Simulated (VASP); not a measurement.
Write the native input for VASP 6.6.1 that does the following.

| Property | Result |
| --- | --- |
| Task | single point |
| Functional | PBE |
| Potentials or basis | VASP PAW PBE potentials, release 64 (Ni_sv_GW, O) |
| Cutoff | 700 eV |
| k mesh | 10 × 10 × 10 |
| Occupations | tetrahedron |
| Spin | collinear spin, ferromagnetic start |
| Starting moments | [2.0, 0.0] μB |
| Hubbard terms | Ni d U = 6.2 eV |
| Dipole correction | no |
| Further INCAR settings | ALGO = Normal; EDIFF = 1e-06; NBANDS = 23 |

The structure of NiO lies in POSCAR:

```
NiO
1.0
    0.0000000000      2.0913095126      2.0913095126
    2.0913095126      0.0000000000      2.0913095126
    2.0913095126      2.0913095126      0.0000000000
Ni O
1 1
Direct
    0.0000000000      0.0000000000      0.0000000000
    0.5000000000      0.5000000000      0.5000000000
```

One way to write it, as run:

INCAR

```
PREC = Accurate
ENCUT = 700
EDIFF = 1E-6
ISMEAR = -5
SIGMA = 0.1
LREAL = F
LASPH = T
NELM = 200
ALGO = Normal
ISIF = 2
LWAVE = F
LCHARG = F
ISPIN = 2
MAGMOM = 2 0
LORBIT = 11
LMAXMIX = 4
LDAU = T
LDAUTYPE = 2
LDAUL = 2 -1
LDAUU = 6.2 0
LDAUJ = 0 0
LDAUPRINT = 1
GGA = PE
NBANDS = 23
GGA_COMPAT = F
```

KPOINTS

```
regular mesh
0
Gamma
  10 10 10
```

Potentials or basis: VASP PAW PBE potentials, release 64 (Ni_sv_GW, O).

Launch:

```sh
$ cat potpaw_PBE.64/Ni_sv_GW/POTCAR potpaw_PBE.64/O/POTCAR > POTCAR
$ mpirun -np 1 vasp_std > vasp.out
```

It gave:

* Pressure: 9.7 GPa
* Band gap on the k mesh: 2.31 eV (least direct gap 3.39 eV)
* Net moment: 2.00 μB per cell
* Site moments: Ni +1.79; O +0.17 μB
* Valence electrons inside the program's atomic spheres: Ni 16.11; O 5.04

Caveat: the cell stands under pressure; a cell with one magnetic atom can't hold antiferromagnetic order, which such compounds often take.

Wall time 2.3 min on 1 thread of Intel(R) Xeon(R) Platinum 8375C CPU @ 2.90GHz (Ice Lake), with other jobs on the host, peak memory 0.22 GiB.
